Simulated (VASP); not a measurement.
MoS2: single point with r2SCAN+rVV10

MoS2, a slab with vacuum:

```
CELL_PARAMETERS angstrom
3.20275 0.00000 0.00000
-1.60138 2.77366 0.00000
0.00000 0.00000 24.52000
ATOMIC_POSITIONS crystal
S 0.66667 0.33333 0.29580
S 0.66667 0.33333 0.42192
Mo 0.33333 0.66667 0.35886
```

```
Program             : VASP 6.6.1
Task                : single point
Functional          : r2SCAN
Dispersion          : rVV10
Potentials or basis : VASP PAW PBE potentials, release 64 (S, Mo_sv)
Cutoff              : 440 eV
k mesh              : 12 × 12 × 1
Occupations         : gaussian, width 0.04 eV
Spin                : no spin polarisation
```

```yaml
Largest_force: 0.010 eV/Å
Band_gap_on_the_k_mesh: 1.55 eV (least direct gap 1.71 eV)
```

Forces on the atoms (eV/Å):
```
S    0.000  0.000 -0.010
S    0.000  0.000  0.010
Mo   0.000  0.000  0.000
```

Levels at points of the mesh, in eV from the valence-band top:
| k point | band 9 | band 10 | band 11 | band 12 | band 13 | band 14 | band 15 | band 16 | band 17 | band 18 |
| --- | --- | --- | --- | --- | --- | --- | --- | --- | --- | --- |
| (0.00, 0.00, 0.00) | -2.96 | -1.91 | -1.81 | -1.81 | 0.00 | 2.78 | 2.78 | 3.06 | 3.06 | 5.88 |
| (0.50, 0.00, 0.00) | -4.35 | -3.50 | -2.04 | -1.28 | -0.75 | 2.19 | 2.73 | 4.07 | 4.44 | 6.47 |

It took 15 min on 1 thread of Intel Xeon 8259CL, with other jobs on the host, peak memory 0.66 GiB.

Caveat: the PAW data sets were made with another functional, which shifts forces and pressure a little.
